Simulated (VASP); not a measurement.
# Pd (P6/mmm) in VASP: further runs, part 2 of 2

VASP 6.6.1. The steps go on from the part before.

### 4 Single point, PBE, collinear spin (16.92 Å³/atom)

This run uses another cell than the first one, of 16.92 Å³/atom.

File INCAR:

```
SYSTEM = Pd
ALGO = Normal
EDIFF = 1E-7
ENCUT = 520
GGA = PE
ISIF = 2
ISMEAR = -1
ISPIN = 2
LASPH = .True.
LCHARG = .False.
LMAXMIX = 4
LORBIT = 11
LREAL = .False.
LWAVE = .False.
MAGMOM = 0.5 0.5 0.5
NBANDS = 26
NELM = 150
PREC = Accurate
SIGMA = 0.05
```

File KPOINTS:

```
k-points
0
Gamma
  9 9 13
  0 0 0
```

File POSCAR:

```
Pd
1.0
    4.6233229760      0.0000000000      0.0000000000
   -2.3116614880      4.0039151471      0.0000000000
    0.0000000000      0.0000000000      2.7426342937
Pd
3
Direct
    0.0000000000      1.0000000000      1.0000000000
    0.3333333333      0.6666666667      0.5000000000
    0.6666666667      0.3333333333      0.5000000000
```

Potentials or basis: VASP PAW PBE potentials, release 64 (Pd).

Command:

```sh
> cat potpaw_PBE.64/Pd/POTCAR > POTCAR
> mpirun -np 1 vasp_std > vasp.out
```

OUTCAR:

```text
SYSTEM = Pd
   EDIFF = 1E-7
   ENCUT = 520
   GGA = PE
   ISIF = 2
   ISMEAR = -1
   ISPIN = 2
   LASPH = .True.
   LORBIT = 11
   LREAL = .False.
   NELM = 150
   PREC = Accurate

 ion  position               nearest neighbor table
   1  0.000  0.000  0.000-   2 3.00   3 3.00   2 3.00   3 3.00   2 3.00   2 3.00   3 3.00   3 3.00
                             3 3.00   3 3.00   2 3.00   2 3.00
   2  0.333  0.667  0.500-   3 2.67   3 2.67   3 2.67   1 3.00   1 3.00   1 3.00   1 3.00   1 3.00
                             1 3.00
   3  0.667  0.333  0.500-   2 2.67   2 2.67   2 2.67   1 3.00   1 3.00   1 3.00   1 3.00   1 3.00
                             1 3.00

  LATTYP: Found a hexagonal cell.
 ALAT       =     4.6233229760
 C/A-ratio  =     0.5932171098

  Lattice vectors:

 A1 = (   4.6233229760,   0.0000000000,   0.0000000000)
 A2 = (  -2.3116614880,   4.0039151471,   0.0000000000)
 A3 = (   0.0000000000,   0.0000000000,   2.7426342937)

Analysis of symmetry for initial positions (statically):
=====================================================================
 Subroutine PRICEL returns:
 Original cell was already a primitive cell.

 Routine SETGRP: Setting up the symmetry group for a
 hexagonal supercell.

 Subroutine GETGRP returns: Found 24 space group operations
 (whereof 24 operations were pure point group operations)
 out of a pool of 24 trial point group operations.

The static configuration has the point symmetry D_6h.

Analysis of symmetry for dynamics (positions and initial velocities):
=====================================================================
 Subroutine PRICEL returns:
 Original cell was already a primitive cell.

 Routine SETGRP: Setting up the symmetry group for a
 hexagonal supercell.

 Subroutine GETGRP returns: Found 24 space group operations
 (whereof 24 operations were pure point group operations)
 out of a pool of 24 trial point group operations.

The dynamic configuration has the point symmetry D_6h.

Analysis of structural, dynamic, and magnetic symmetry:
=====================================================================
 Subroutine PRICEL returns:
 Original cell was already a primitive cell.

 Routine SETGRP: Setting up the symmetry group for a
 hexagonal supercell.

 Subroutine GETGRP returns: Found 24 space group operations
 (whereof 24 operations were pure point group operations)
 out of a pool of 24 trial point group operations.

The overall configuration has the point symmetry D_6h.

 Subroutine INISYM returns: Found 24 space group operations
 (whereof 24 operations are pure point group operations),
 and found     1 'primitive' translations

----------------------------------------------------------------------------------------

                                     Primitive cell

  volume of cell :      50.7700

  direct lattice vectors                    reciprocal lattice vectors
     4.623322976  0.000000000  0.000000000     0.216294645  0.124877771  0.000000000
    -2.311661488  4.003915147  0.000000000     0.000000000  0.249755543  0.000000000
     0.000000000  0.000000000  2.742634294     0.000000000  0.000000000  0.364612957

  length of vectors
     4.623322976  4.623322976  2.742634294     0.249755543  0.249755543  0.364612957

  position of ions in fractional coordinates (direct lattice)
     0.000000000  0.000000000  0.000000000
     0.333333333  0.666666667  0.500000000
     0.666666667  0.333333333  0.500000000

  ion indices of the primitive-cell ions
[... 69 lines left out ...]
   ICHARG =      2    charge: 1-file 2-atom 10-const
   ISPIN  =      2    spin polarized calculation?
   LNONCOLLINEAR =      F non collinear calculations
   LSORBIT =      F    spin-orbit coupling
   LASPH  =      T    aspherical Exc in radial PAW
   ENCUT  =  520.0 eV  38.22 Ry    6.18 a.u.   8.60  8.60  5.10*2*pi/ulx,y,z
   NELM   =    150;   NELMIN=  2; NELMDL= -5     # of ELM steps
   EDIFF  = 0.1E-06   stopping-criterion for ELM
   LREAL  =      F    real-space projection
   EDIFFG = 0.1E-05   stopping-criterion for IOM
   NSW    =      0    number of steps for IOM
   IBRION =     -1    ionic relax: 0-MD 1-quasi-New 2-CG
   NFREE  =      0    steps in history (QN), initial steepest desc. (CG)
   ISIF   =      2    stress and relaxation
   ISYM   =      2    0-nonsym 1-usesym 2-fastsym
   POTIM  = 0.5000    time-step for ionic-motion
   TEBEG  =    0.0;   TEEND  =   0.0 temperature during run
   PSTRESS=    0.0 pullay stress
   NELECT =      30.0000    total number of electrons
   NUPDOWN=      -1.0000    fix difference up-down
   EMIN   =  10.00;   EMAX   =-10.00  energy-range for DOS
   EFERMI =   0.00;   METHOD = LEGACY
   ISMEAR =    -1;   SIGMA  =   0.05  broadening in eV -4-tet -1-fermi 0-gaus
   EFERMI_NEDOS =   21; number of points for ismear=-14 and -15
   IALGO  =     38    algorithm
   IMIX   =      4    mixing-type and parameters
     AMIX     =   0.40;   BMIX     =  1.00
     AMIX_MAG =   1.60;   BMIX_MAG =  1.00
  volume/ion in A,a.u.               =      16.92       114.20
  Fermi-wavevector in a.u.,A,eV,Ry     =   1.373766  2.596042 25.677382  1.887234
  Thomas-Fermi vector in A             =   2.499254
   LORBIT       =     11    0 simple, 1 ext, 2 COOP (PROOUT), +10 PAW based schemes
   GGA     = PE    functional components
   LHFCALC =     F    Hartree Fock is set to
   AEXX    =    0.0000 exact exchange contribution
   IVDW    =     0    specifies the selected vdW correction
   LEPSILON=     F    determine dielectric tensor
   LRPA    =     F    only Hartree local field effects (RPA)
 spin polarized calculation
  energy-cutoff  :      520.00
  volume of cell :       50.77
 maximum number of plane-waves:      1396
 NGX is ok and might be reduce to    36

 number of electron      30.0000011 magnetization       0.5649338

 Free energy of the ion-electron system (eV)
  ---------------------------------------------------
  ext. energy  EPLUGINS =         0.00000000
  ---------------------------------------------------
  free energy    TOTEN  =       -15.22595475 eV

  energy without entropy =      -15.16910388  energy(sigma->0) =      -15.19752932

 E-fermi :   7.6543     XC(G=0): -12.3301

 val. band max:        7.6534265544   @ k =   0.3333   0.2222   0.2308
 cond. band min:       7.6551351287   @ k =   0.3333   0.0000   0.3077
 fundamental gap:      0.0017085743
 Fermi energy:         7.6543328838

 spin component 1

 k-point     1 :       0.0000    0.0000    0.0000
  band No.  band energies     occupation
      1       1.5116      1.00000
      2       3.3462      1.00000
      3       4.5728      1.00000
      4       4.9078      1.00000
      5       4.9555      1.00000
      6       4.9555      1.00000
[... 685 lines left out ...]
     25      24.9289      0.00000
     26      25.5408      0.00000

 [... further k-points ...]

 spin component 2

 k-point     1 :       0.0000    0.0000    0.0000
  band No.  band energies     occupation
      1       1.5227      1.00000
      2       3.4638      1.00000
      3       4.6958      1.00000
      4       5.0527      1.00000
      5       5.0663      1.00000
      6       5.0663      1.00000
[... 685 lines left out ...]
     25      24.9544      0.00000
     26      25.5722      0.00000

 [... further k-points ...]
[... 5 lines left out ...]
  --------------------------------------------------------------------------------------
  -------------------------------------------------------------------------------------
  Total       -3.2000769     -3.2000769     -3.0440106      0.0000000      0.0000000      0.0000000
  in kB     -100.9866566   -100.9866566    -96.0615843      0.0000000      0.0000000      0.0000000
  external PRESSURE =     -99.3449659 kB  Pullay stress =       0.0000000 kB

 VOLUME and BASIS-vectors are now :
 -----------------------------------------------------------------------------
  energy-cutoff  :      520.00
  volume of cell :       50.77
      direct lattice vectors                 reciprocal lattice vectors
     4.623322976  0.000000000  0.000000000     0.216294645  0.124877771  0.000000000
    -2.311661488  4.003915147  0.000000000     0.000000000  0.249755543  0.000000000
     0.000000000  0.000000000  2.742634294     0.000000000  0.000000000  0.364612957

 POSITION                                       TOTAL-FORCE (eV/Angst)
 -----------------------------------------------------------------------------------
      0.00000      0.00000      0.00000         0.000000      0.000000      0.000000
     -0.00000      2.66928      1.37132        -0.000000      0.000000     -0.000000
      2.31166      1.33464      1.37132         0.000000      0.000000      0.000000
 -----------------------------------------------------------------------------------
    total drift:                                0.000000      0.000000     -0.000000

  FREE ENERGIE OF THE ION-ELECTRON SYSTEM (eV)
  ---------------------------------------------------
  free  energy   TOTEN  =       -15.2259547532 eV

  energy  without entropy=      -15.1691038835  energy(sigma->0) =      -15.19752932

 total charge

# of ion       s       p       d       tot
------------------------------------------
    1        0.405   0.327   8.444   9.176
    2        0.442   0.363   8.443   9.248
    3        0.442   0.363   8.443   9.248
--------------------------------------------------
tot          1.289   1.054  25.330  27.672

 magnetization (x)

# of ion       s       p       d       tot
------------------------------------------
    1        0.000  -0.004   0.202   0.198
    2       -0.002  -0.003   0.190   0.186
    3       -0.002  -0.003   0.190   0.186
--------------------------------------------------
tot         -0.003  -0.009   0.582   0.570
```

OSZICAR:

```text
N       E                     dE             d eps       ncg     rms          rms(c)
DAV:   1     0.183160553416E+03    0.18316E+03   -0.14172E+04  8736   0.108E+03
DAV:   2    -0.115652265285E+02   -0.19473E+03   -0.17986E+03  9242   0.263E+02
DAV:   3    -0.158274872212E+02   -0.42623E+01   -0.41995E+01 10112   0.422E+01
DAV:   4    -0.158661482174E+02   -0.38661E-01   -0.38652E-01 10398   0.403E+00
DAV:   5    -0.158668893220E+02   -0.74110E-03   -0.74109E-03 10178   0.594E-01    0.946E+00
DAV:   6    -0.152588050958E+02    0.60808E+00   -0.17356E+00  9438   0.107E+01    0.498E+00
DAV:   7    -0.153743110908E+02   -0.11551E+00   -0.10195E+00  9436   0.809E+00    0.458E+00
DAV:   8    -0.152306852780E+02    0.14363E+00   -0.41547E-01  9260   0.685E+00    0.221E+00
DAV:   9    -0.152257693884E+02    0.49159E-02   -0.11390E-02  9460   0.734E-01    0.404E-01
DAV:  10    -0.152259022945E+02   -0.13291E-03   -0.34503E-04 10638   0.133E-01    0.944E-02
DAV:  11    -0.152259168148E+02   -0.14520E-04   -0.58003E-05  9818   0.625E-02    0.345E-02
DAV:  12    -0.152259376855E+02   -0.20871E-04   -0.15989E-05  9784   0.257E-02    0.221E-02
DAV:  13    -0.152259455947E+02   -0.79092E-05   -0.41037E-06  9772   0.129E-02    0.164E-02
DAV:  14    -0.152259518847E+02   -0.62900E-05   -0.47692E-06  9544   0.146E-02    0.969E-03
DAV:  15    -0.152259540966E+02   -0.22119E-05   -0.22533E-06  9722   0.967E-03    0.496E-03
DAV:  16    -0.152259547096E+02   -0.61299E-06   -0.85113E-07  9498   0.582E-03    0.136E-03
DAV:  17    -0.152259547532E+02   -0.43661E-07   -0.52952E-08  4694   0.154E-03
   1 F= -.15225955E+02 E0= -.15197529E+02  d E =-.568509E-01  mag=     0.5653
```

Run time: 1.8 min. Hardware: 1 thread of Intel Xeon 6975P-C (Granite Rapids), shared host; peak memory 0.28 GiB.

Results:

```
Free energy                                           : -15.2260 eV
Pressure                                              : -9.9 GPa
Net moment                                            : 0.56 μB per cell
Site moments                                          : Pd +0.20, +0.19 (each value once) μB
Valence electrons inside the program's atomic spheres : Pd 9.18, 9.25 (each value once)
```

Caveat: the cell stands under tension; a moment this small can come from the mesh or the smearing.

### 5 Overview

```tsv
cell	k mesh	gap on the mesh (eV)	pressure (GPa)	moment (μB)
a = 4.506, b = 4.506, c = 2.673 Å, angles 90.0, 90.0, 120.0°, 3 atoms	8 × 8 × 12	none	-0.4	0.00
a = 4.506, b = 4.506, c = 2.673 Å, angles 90.0, 90.0, 120.0°, 3 atoms	9 × 9 × 13	none	-0.2	0.33
a = 4.623, b = 4.623, c = 2.743 Å, angles 90.0, 90.0, 120.0°, 3 atoms	9 × 9 × 13	none	-9.9	0.56
```

Alike in all rows: task single point; level PBE; potentials or basis VASP PAW PBE potentials, release 64 (Pd); spin collinear; cutoff (eV) 520; smearing fermi-dirac 0.05 eV.

Caveats: a moment this small can come from the mesh or the smearing (at least some runs); the cell stands under tension (at least some runs).

Total energies depend on the potentials used, so only differences within one code and one set of settings carry meaning.

The gap in the log of VASP goes by the Fermi energy; the results here count the filled bands.